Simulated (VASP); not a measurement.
Here is a VASP 6.6.1 calculation.

INCAR

```
SYSTEM = MgO
PREC = Accurate
ENCUT = 600
EDIFF = 1E-7
ISMEAR = 0
SIGMA = 0.01
LREAL = .False.
LASPH = .True.
NELM = 120
ALGO = Normal
ISIF = 3
LWAVE = .False.
LCHARG = .False.
IBRION = 2
NSW = 80
EDIFFG = -0.001
GGA_COMPAT = .False.
NELMIN = 4
```

Contents of KPOINTS:

```
Automatic mesh
0
Gamma
  6 6 6
  0 0 0
```

Contents of POSCAR:

```
MgO
1.0
    3.4510613202      0.0000000000      0.0000000000
   -1.7255306601      2.9887067733      0.0000000000
    0.0000000000      0.0000000000      4.1376971202
Mg O
2 2
Direct
    0.6666666667      0.3333333333      0.7500000000
    0.3333333333      0.6666666667      0.2500000000
    0.6666666667      0.3333333333      0.2500000000
    0.3333333333      0.6666666667      0.7500000000
```

Potentials or basis: VASP PAW LDA potentials, release 64 (Mg, O).

The run is started by

```bash
$ cat potpaw_LDA.64/Mg/POTCAR potpaw_LDA.64/O/POTCAR > POTCAR
$ mpirun -np 1 vasp_std > vasp.out
```

(1) What does it give for the band gap on the k mesh?

(2) What does it give for the space group after relaxing (to 0.1 Å)?

(3) Predict the relaxed volume.

## Answers

(1) 3.56 eV.

(2) P6_3/mmc (No. 194).

(3) 10.53 Å³/atom.

The LDA cell relaxation behind this (4 atoms in its input) took 1.8 min of wall time on one MPI rank of Intel Xeon 8259CL. The host was shared with other jobs, which can slow a run.
